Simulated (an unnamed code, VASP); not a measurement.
## Y in VASP and in the unnamed code

File INCAR:

```
  ALGO = Normal
  EDIFF = 1E-6
  ENCUT = 520
  GGA = PE
  ISIF = 2
  ISMEAR = 0
  LASPH = True
  LCHARG = True
  LELF = True
  LREAL = False
  LVHAR = True
  LWAVE = False
  NBANDS = 18
  NELM = 60
  PREC = Accurate
  SIGMA = 0.03
```

The input KPOINTS:

```
k-points
0
Gamma
  10 10 6
```

The input POSCAR:

```
Y
1.0
    3.6535431712      0.0000000000      0.0000000000
   -1.8267715856      3.1640612001      0.0000000000
    0.0000000000      0.0000000000      5.6988610241
Y
2
Direct
    0.3333333333      0.6666666667      0.2500000000
    0.6666666667      0.3333333333      0.7500000000
```

Input for the unnamed code:

```yaml
crystal:
  lattice:
    - [3.6535431712, 0.0, 0.0]
    - [-1.8267715856, 3.1640612001, 0.0]
    - [0.0, 0.0, 5.6988610241]
  atoms:
    - { symbol: "Y", position: [0.3333333333, 0.6666666667, 0.25] }
    - { symbol: "Y", position: [0.6666666667, 0.3333333333, 0.75] }
hamiltonian:
  xc: pbe
  pseudopotentials:
    kind: paw
    paw:
      "Y": "pseudopotentials/Y.paw"
basis:
  ecutwfc: 420
  fft_grid_basis: typed
kpoints:
  mp_grid: { grid: [10, 10, 6], shift: [0, 0, 0] }
magnetization:
  spin_polarized: false
scf:
  occupations: { method: gaussian, width: 0.03 }
  lower_state_search: "off"
output:
  stress: true
  write_density: true
  write_potential: true
  elf: true
  volumetric_format: npy
```

Alike in both runs: task single point; functional PBE; k mesh 10 × 10 × 6; occupations gaussian, width 0.03 eV; no spin polarisation.

|  | VASP | unnamed code |
| --- | --- | --- |
| version | VASP 6.6.1 | unnamed code |
| potentials or method | VASP PAW PBE potentials, release 64 (Y_sv) | plane waves (420 eV) with PAW, scalar-relativistic |
| plane-wave cutoff (eV) | 520 | 420 |
| valence electrons in the cell | 22 | 22 |

```csv
,VASP,unnamed code,unnamed code less VASP
pressure (GPa),-0.3,-0.2,+0.11
"traceless stress, the component that is largest in VASP (GPa)",-0.44,-0.44,-0.006
```

Run times:

- unnamed code: 4.5 s of wall time on 1 thread of an Intel Xeon Platinum 8259CL (Skylake/Cascade Lake), started by `dft run input.yaml --threads 1 --pin off --max-ram 3584MiB --backend cpu --events-out ev --progress --plain --runs-dir out`.

Each time is that of a single run on a shared host, so it is rough. A time includes anything else that the run computed. The unnamed code was a development build. These times show the scale of the cost.
